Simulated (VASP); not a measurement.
The system is SnO2, a slab with vacuum.

```xyz
3
Lattice="3.0009 0.0000 0.0000 -1.5004 2.6519 0.0000 0.0000 0.0000 28.8864" Properties=species:S:1:pos:R:3 pbc="T T T"
Sn    0.0000    1.7743    9.0000
O     1.5004    0.8808   10.2110
O     1.5004    0.8808    7.7890
```

This cell differs from its parent crystal: uniaxial x strain -2.0%.

Base run:

- Program: VASP 6.6.1
- Functional: r2SCAN
- Potentials or basis: VASP PAW PBE potentials, release 64 (Sn_d, O)
- Cutoff: 520 eV
- k mesh: 12 × 12 × 1
- Occupations: gaussian, width 0.01 eV
- Spin: no spin polarisation

Its results: band gap on the k mesh 1.17 eV (least direct gap 1.94 eV); largest force 0.117 eV/Å.

Question: The run is repeated on the same cell with these changes: functional from r2SCAN to HSE06; k mesh from 12 × 12 × 1 to 6 × 6 × 1. What comes out?

Answer: Band gap on the k mesh 2.09 eV (least direct gap 2.76 eV); largest force 0.275 eV/Å.

Several settings changed at once.

Caveats: the PAW data sets were made with another functional, which shifts forces and pressure a little; spin-orbit coupling is left out, which moves the levels of the heavy elements.

A k mesh can miss the band edges.

Wall times with 3 atoms in the input: r2SCAN single point, 52 min on one MPI rank of Intel Xeon 8259CL; HSE06 single point, 2.1 h on one MPI rank of Intel Xeon Platinum 8375C (Ice Lake). Launch command: `mpirun -np 1 vasp_std > vasp.out`. Each time covers all that its run computed. The hosts were shared, so the times are rough.
